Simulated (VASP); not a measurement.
# Ge (P4_32_12) in VASP: single point with revPBE

Aim: the single point of Ge with revPBE.

Program: VASP 6.6.1. These are calculated values, not measurements. Logs are shortened: lines on timing, memory, paths and dates and some standing lists are left out, and cuts for length are marked.

**Experimental background.**

From “Properties of the exotic metastable ST12 germanium allotrope”, 2017, pmc:5216117, for a powder of Ge: band gap 0.74 ± 0.02 eV (optical).

The runs below are set against these values where they give the same quantity.

**1. The cell of the first run**

Symmetry: P4_32_12, No. 96, tetragonal system. Conventional cell: a = 6.038 Å, b = 6.038 Å, c = 7.221 Å, α = 90.00°, β = 90.00°, γ = 90.00°. Within 3.3 Å of Ge (site symmetry 2) lie 4 Ge at 2.53 to 2.56 Å. Ge (site symmetry 1) has 4 Ge at 2.53 to 2.56 Å within 3.3 Å.

**2. Single point, revPBE**

Input file INCAR:

```
SYSTEM = Ge
ALGO = Normal ; EDIFF = 1E-6
ENCUT = 520 ; GGA = RE
ISIF = 2 ; ISMEAR = -1
LASPH = .True. ; LCHARG = .False.
LREAL = .False. ; LWAVE = .False.
NBANDS = 96 ; NELM = 100
PREC = Accurate ; SIGMA = 0.05
```

Input file KPOINTS:

```
k-points
0
Gamma
  3 3 3
  0 0 0
```

Input file POSCAR:

```
Ge
1.0
    6.0378678791      0.0000000000      0.0000000000
    0.0000000000      6.0378678791      0.0000000000
    0.0000000000      0.0000000000      7.2207694494
Ge
12
Direct
    0.0874251507      0.0874251507      0.0000000000
    0.4125748493      0.5874251507      0.7500000000
    0.9125748493      0.9125748493      0.5000000000
    0.5874251507      0.4125748493      0.2500000000
    0.1704353136      0.3716188087      0.2529760559
    0.1283811913      0.6704353136      0.0029760559
    0.8295646864      0.6283811913      0.7529760559
    0.8716188087      0.3295646864      0.5029760559
    0.6704353136      0.1283811913      0.9970239441
    0.6283811913      0.8295646864      0.2470239441
    0.3295646864      0.8716188087      0.4970239441
    0.3716188087      0.1704353136      0.7470239441
```

Potentials or basis: VASP PAW PBE potentials, release 64 (Ge_d).

Command:

```console
$ cat potpaw_PBE.64/Ge_d/POTCAR > POTCAR
$ mpirun -np 1 vasp_std > vasp.out
```

OUTCAR:

```text
SYSTEM = Ge
   EDIFF = 1E-6
   ENCUT = 520
   GGA = RE
   ISIF = 2
   ISMEAR = -1
   LASPH = .True.
   LREAL = .False.
   NELM = 100
   PREC = Accurate

 ion  position               nearest neighbor table
   1  0.087  0.087  0.000-   6 2.53   9 2.53   5 2.56  12 2.56
   2  0.413  0.587  0.750-   7 2.53  12 2.53  11 2.56   6 2.56
   3  0.913  0.913  0.500-   8 2.53  11 2.53  10 2.56   7 2.56
   4  0.587  0.413  0.250-   5 2.53  10 2.53   9 2.56   8 2.56
   5  0.170  0.372  0.253-   4 2.53   1 2.56   6 2.56   8 2.56
   6  0.128  0.670  0.003-   1 2.53   2 2.56   5 2.56   7 2.56
   7  0.830  0.628  0.753-   2 2.53   3 2.56   6 2.56   8 2.56
   8  0.872  0.330  0.503-   3 2.53   4 2.56   5 2.56   7 2.56
   9  0.670  0.128  0.997-   1 2.53   4 2.56  10 2.56  12 2.56
  10  0.628  0.830  0.247-   4 2.53   3 2.56   9 2.56  11 2.56
  11  0.330  0.872  0.497-   3 2.53   2 2.56  10 2.56  12 2.56
  12  0.372  0.170  0.747-   2 2.53   1 2.56   9 2.56  11 2.56

  LATTYP: Found a simple tetragonal cell.
 ALAT       =     6.0378678791
 C/A-ratio  =     1.1959137884

  Lattice vectors:

 A1 = (   6.0378678791,   0.0000000000,   0.0000000000)
 A2 = (   0.0000000000,   6.0378678791,   0.0000000000)
 A3 = (   0.0000000000,   0.0000000000,   7.2207694494)

Analysis of symmetry for initial positions (statically):
=====================================================================
 Subroutine PRICEL returns:
 Original cell was already a primitive cell.

 Routine SETGRP: Setting up the symmetry group for a
 simple tetragonal supercell.

 Subroutine GETGRP returns: Found  8 space group operations
 (whereof  2 operations were pure point group operations)
 out of a pool of 16 trial point group operations.

The static configuration has the point symmetry C_2 .
 The point group associated with its full space group is D_4 .

Analysis of symmetry for dynamics (positions and initial velocities):
=====================================================================
 Subroutine PRICEL returns:
 Original cell was already a primitive cell.

 Routine SETGRP: Setting up the symmetry group for a
 simple tetragonal supercell.

 Subroutine GETGRP returns: Found  8 space group operations
 (whereof  2 operations were pure point group operations)
 out of a pool of 16 trial point group operations.

The dynamic configuration has the point symmetry C_2 .
 The point group associated with its full space group is D_4 .

 Subroutine INISYM returns: Found  8 space group operations
 (whereof  2 operations are pure point group operations),
 and found     1 'primitive' translations

----------------------------------------------------------------------------------------

                                     Primitive cell

  volume of cell :     263.2393

  direct lattice vectors                    reciprocal lattice vectors
     6.037867879  0.000000000  0.000000000     0.165621378  0.000000000  0.000000000
     0.000000000  6.037867879  0.000000000     0.000000000  0.165621378  0.000000000
     0.000000000  0.000000000  7.220769449     0.000000000  0.000000000  0.138489396

  length of vectors
     6.037867879  6.037867879  7.220769449     0.165621378  0.165621378  0.138489396

  position of ions in fractional coordinates (direct lattice)
     0.087425151  0.087425151  0.000000000
     0.412574849  0.587425151  0.750000000
     0.912574849  0.912574849  0.500000000
     0.587425151  0.412574849  0.250000000
     0.170435314  0.371618809  0.252976056
     0.128381191  0.670435314  0.002976056
     0.829564686  0.628381191  0.752976056
     0.871618809  0.329564686  0.502976056
     0.670435314  0.128381191  0.997023944
     0.628381191  0.829564686  0.247023944
     0.329564686  0.871618809  0.497023944
     0.371618809  0.170435314  0.747023944

  ion indices of the primitive-cell ions
   primitive index   ion index
                 1           1
                 2           2
                 3           3
                 4           4
                 5           5
                 6           6
                 7           7
                 8           8
                 9           9
                10          10
                11          11
                12          12

----------------------------------------------------------------------------------------

 KPOINTS: k-points

Automatic generation of k-mesh.
 Grid dimensions read from file:
 generate k-points for:    3    3    3

 Generating k-lattice:

  Cartesian coordinates                     Fractional coordinates (reciprocal lattice)
     0.055207126  0.000000000  0.000000000     0.333333333  0.000000000  0.000000000
     0.000000000  0.055207126  0.000000000     0.000000000  0.333333333  0.000000000
     0.000000000  0.000000000  0.046163132     0.000000000  0.000000000  0.333333333

  Length of vectors
     0.055207126  0.055207126  0.046163132

  Shift w.r.t. Gamma in fractional coordinates (k-lattice)
     0.000000000  0.000000000  0.000000000

 Subroutine IBZKPT returns following result:
 ===========================================

 Found      6 irreducible k-points:

 Following reciprocal coordinates:
            Coordinates               Weight
  0.000000  0.000000  0.000000      1.000000
  0.333333  0.000000  0.000000      4.000000
  0.333333  0.333333  0.000000      4.000000
  0.000000  0.000000  0.333333      2.000000
  0.333333  0.000000  0.333333      8.000000
  0.333333  0.333333  0.333333      8.000000
   k-points           NKPTS =      6   k-points in BZ     NKDIM =      6   number of bands    NBANDS=     96
   number of dos      NEDOS =    301   number of ions     NIONS =     12
   total plane-waves  NPLWV = 124416
   dimension x,y,z NGX =    48 NGY =   48 NGZ =   54
   dimension x,y,z NGXF=    96 NGYF=   96 NGZF=  108
   ions per type =              12
   NGX,Y,Z   is equivalent  to a cutoff of  13.22, 13.22, 12.43 a.u.
   NGXF,Y,Z  is equivalent  to a cutoff of  26.43, 26.43, 24.87 a.u.
 SYSTEM =  Ge
   PREC   = accura    normal or accurate (medium, high low for compatibility)
   ISTART =      0    job   : 0-new  1-cont  2-samecut
   ICHARG =      2    charge: 1-file 2-atom 10-const
   ISPIN  =      1    spin polarized calculation?
   LNONCOLLINEAR =      F non collinear calculations
   LSORBIT =      F    spin-orbit coupling
   LASPH  =      T    aspherical Exc in radial PAW
   ENCUT  =  520.0 eV  38.22 Ry    6.18 a.u.  11.23 11.23 13.43*2*pi/ulx,y,z
   NELM   =    100;   NELMIN=  2; NELMDL= -5     # of ELM steps
   EDIFF  = 0.1E-05   stopping-criterion for ELM
   LREAL  =      F    real-space projection
   EDIFFG = 0.1E-04   stopping-criterion for IOM
   NSW    =      0    number of steps for IOM
   IBRION =     -1    ionic relax: 0-MD 1-quasi-New 2-CG
   NFREE  =      0    steps in history (QN), initial steepest desc. (CG)
   ISIF   =      2    stress and relaxation
   ISYM   =      2    0-nonsym 1-usesym 2-fastsym
   POTIM  = 0.5000    time-step for ionic-motion
   TEBEG  =    0.0;   TEEND  =   0.0 temperature during run
   PSTRESS=    0.0 pullay stress
   NELECT =     168.0000    total number of electrons
   NUPDOWN=      -1.0000    fix difference up-down
   EMIN   =  10.00;   EMAX   =-10.00  energy-range for DOS
   EFERMI =   0.00;   METHOD = LEGACY
   ISMEAR =    -1;   SIGMA  =   0.05  broadening in eV -4-tet -1-fermi 0-gaus
   EFERMI_NEDOS =   21; number of points for ismear=-14 and -15
   IALGO  =     38    algorithm
   IMIX   =      4    mixing-type and parameters
     AMIX     =   0.40;   BMIX     =  1.00
     AMIX_MAG =   1.60;   BMIX_MAG =  1.00
  volume/ion in A,a.u.               =      21.94       148.04
  Fermi-wavevector in a.u.,A,eV,Ry     =   1.409487  2.663544 27.030057  1.986653
  Thomas-Fermi vector in A             =   2.531538
   LORBIT       =      0    0 simple, 1 ext, 2 COOP (PROOUT), +10 PAW based schemes
   GGA     = RE    functional components
   LHFCALC =     F    Hartree Fock is set to
   AEXX    =    0.0000 exact exchange contribution
   IVDW    =     0    specifies the selected vdW correction
   LEPSILON=     F    determine dielectric tensor
   LRPA    =     F    only Hartree local field effects (RPA)
 non-spin polarized calculation
  energy-cutoff  :      520.00
  volume of cell :      263.24
 maximum number of plane-waves:      7115
 NGX is ok and might be reduce to    48

 number of electron     168.0000118 magnetization

 Free energy of the ion-electron system (eV)
  ---------------------------------------------------
  ext. energy  EPLUGINS =         0.00000000
  ---------------------------------------------------
  free energy    TOTEN  =       -48.88441400 eV

  energy without entropy =      -48.87993815  energy(sigma->0) =      -48.88217608

 E-fermi :   4.9228     XC(G=0): -10.2102

 val. band max:        4.7450810078   @ k =   0.3333   0.3333   0.0000
 cond. band min:       5.0924959158   @ k =   0.3333   0.3333   0.0000
 fundamental gap:      0.3474149081
 Fermi energy:         4.9228373257

 k-point     1 :       0.0000    0.0000    0.0000
  band No.  band energies     occupation
      1     -19.5954      2.00000
      2     -19.5758      2.00000
      3     -19.5758      2.00000
      4     -19.5650      2.00000
      5     -19.5621      2.00000
      6     -19.5621      2.00000
[... 88 lines left out ...]
     95       9.2642      0.00000
     96       9.2642      0.00000

 k-point     2 :       0.3333    0.0000    0.0000
  band No.  band energies     occupation
      1     -19.5875      2.00000
      2     -19.5806      2.00000
      3     -19.5750      2.00000
      4     -19.5708      2.00000
      5     -19.5652      2.00000
      6     -19.5639      2.00000
[... 88 lines left out ...]
     95       8.8473      0.00000
     96       9.0715      0.00000

 k-point     3 :       0.3333    0.3333    0.0000
  band No.  band energies     occupation
      1     -19.5829      2.00000
      2     -19.5817      2.00000
      3     -19.5815      2.00000
      4     -19.5747      2.00000
      5     -19.5636      2.00000
      6     -19.5634      2.00000
[... 88 lines left out ...]
     95       8.4362      0.00000
     96       8.6882      0.00000

 k-point     4 :       0.0000    0.0000    0.3333
  band No.  band energies     occupation
      1     -19.5950      2.00000
      2     -19.5890      2.00000
      3     -19.5648      2.00000
      4     -19.5638      2.00000
      5     -19.5626      2.00000
      6     -19.5612      2.00000
[... 88 lines left out ...]
     95       9.6490      0.00000
     96      10.0033      0.00000

 k-point     5 :       0.3333    0.0000    0.3333
  band No.  band energies     occupation
      1     -19.5880      2.00000
      2     -19.5855      2.00000
      3     -19.5732      2.00000
      4     -19.5715      2.00000
      5     -19.5637      2.00000
      6     -19.5623      2.00000
[... 88 lines left out ...]
     95       9.2146      0.00000
     96       9.5377      0.00000

 k-point     6 :       0.3333    0.3333    0.3333
  band No.  band energies     occupation
      1     -19.5841      2.00000
      2     -19.5833      2.00000
      3     -19.5796      2.00000
      4     -19.5766      2.00000
      5     -19.5604      2.00000
      6     -19.5591      2.00000
[... 88 lines left out ...]
     95       8.3695      0.00000
     96       8.6569      0.00000

------------------------ aborting loop because EDIFF is reached ----------------------------------------

  FORCE on cell =-STRESS in cart. coord.  units (eV):
  Direction    XX          YY          ZZ          XY          YZ          ZX
  --------------------------------------------------------------------------------------
  -------------------------------------------------------------------------------------
  Total       -0.0385220     -0.0385220     -0.0220222      0.0000000      0.0000000      0.0000000
  in kB       -0.2344597     -0.2344597     -0.1340359      0.0000000      0.0000000      0.0000000
  external PRESSURE =      -0.2009851 kB  Pullay stress =       0.0000000 kB

 VOLUME and BASIS-vectors are now :
 -----------------------------------------------------------------------------
  energy-cutoff  :      520.00
  volume of cell :      263.24
      direct lattice vectors                 reciprocal lattice vectors
     6.037867879  0.000000000  0.000000000     0.165621378  0.000000000  0.000000000
     0.000000000  6.037867879  0.000000000     0.000000000  0.165621378  0.000000000
     0.000000000  0.000000000  7.220769449     0.000000000  0.000000000  0.138489396

 POSITION                                       TOTAL-FORCE (eV/Angst)
 -----------------------------------------------------------------------------------
      0.52786      0.52786      0.00000        -0.000916     -0.000916     -0.000000
      2.49107      3.54680      5.41558         0.000916     -0.000916     -0.000000
      5.51001      5.51001      3.61038         0.000916      0.000916     -0.000000
      3.54680      2.49107      1.80519        -0.000916      0.000916     -0.000000
      1.02907      2.24379      1.82668         0.003511     -0.001954     -0.001578
      0.77515      4.04800      0.02149         0.001954      0.003511     -0.001578
      5.00880      3.79408      5.43707        -0.003511      0.001954     -0.001578
      5.26272      1.98987      3.63187        -0.001954     -0.003511     -0.001578
      4.04800      0.77515      7.19928         0.003511      0.001954      0.001578
      3.79408      5.00880      1.78370         0.001954     -0.003511      0.001578
      1.98987      5.26272      3.58890        -0.003511     -0.001954      0.001578
      2.24379      1.02907      5.39409        -0.001954      0.003511      0.001578
 -----------------------------------------------------------------------------------
    total drift:                               -0.000000      0.000000     -0.000000

  FREE ENERGIE OF THE ION-ELECTRON SYSTEM (eV)
  ---------------------------------------------------
  free  energy   TOTEN  =       -48.8844140041 eV

  energy  without entropy=      -48.8799381512  energy(sigma->0) =      -48.88217608
```

Run time: 2.4 min. Hardware: 1 thread of Intel Xeon Platinum 8488C (Sapphire Rapids), shared host; peak memory 0.38 GiB.

Results:

* Free energy: -48.8844 eV
* Pressure: 0.0 GPa
* Largest force: 0.004 eV/Å
* Band gap on the k mesh: 0.35 eV

Forces in eV/Å, atoms in the order of the input:
```
Ge  -0.001 -0.001  0.000
Ge   0.001 -0.001  0.000
Ge   0.001  0.001  0.000
Ge  -0.001  0.001  0.000
Ge   0.004 -0.002 -0.002
Ge   0.002  0.004 -0.002
Ge  -0.004  0.002 -0.002
Ge  -0.002 -0.004 -0.002
Ge   0.004  0.002  0.002
Ge   0.002 -0.004  0.002
Ge  -0.004 -0.002  0.002
Ge  -0.002  0.004  0.002
```

Caveat: the PAW data sets were made with another functional, which shifts forces and pressure a little.

**3. Comparison with measurements**

Step 2. Measured gap of Ge: 0.74 eV (optical; powder; “Properties of the exotic metastable ST12 germanium allotrope”, 2017, pmc:5216117). This calculation gives 0.35 eV (-0.39 eV). Spin-orbit coupling on Ge is left out. The value is that of revPBE on a finite k mesh, which can miss the band edges, without temperature or zero-point motion. Semilocal functionals fall short of measured gaps as a rule.
